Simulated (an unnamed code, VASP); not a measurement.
Bi: VASP beside the unnamed code

```
Bi
1.0
     2.27300    1.31232    3.95400
    -2.27300    1.31232    3.95400
     0.00000   -2.62463    3.95400
Bi
2
Direct
  0.23389 0.23389 0.23389
  0.76611 0.76611 0.76611
```

Alike in both runs: task electric field gradients; functional r2SCAN; k mesh 11 × 11 × 11; occupations fermi-dirac, width 0.03 eV; no spin polarisation.

|  | VASP | unnamed code |
| --- | --- | --- |
| version | VASP 6.6.1 | unnamed code |
| potentials or method | VASP PAW PBE potentials, release 64 (Bi_d) | PAW with the unnamed code's default frozen-core files, scalar-relativistic |
| plane-wave cutoff (eV) | 440 | 500 |
| valence electrons in the cell | 30 | 30 |

```tsv
	VASP	unnamed code	unnamed code less VASP
pressure (GPa)	0.9	0.9	-0.03
traceless stress, the component that is largest in VASP (GPa)	0.39	0.38	-0.003
rms of the force components (eV/Å)	0.010	0.005	-0.0050
size of Vzz on the site where it differs most (V/Å²)	61.8	63.5	+1.71
```

VASP's potentials were made for PBE, not for r2SCAN. Atom by atom the forces differ by 0.005 eV/Å (rms over components).

Neither program's run includes spin-orbit coupling.
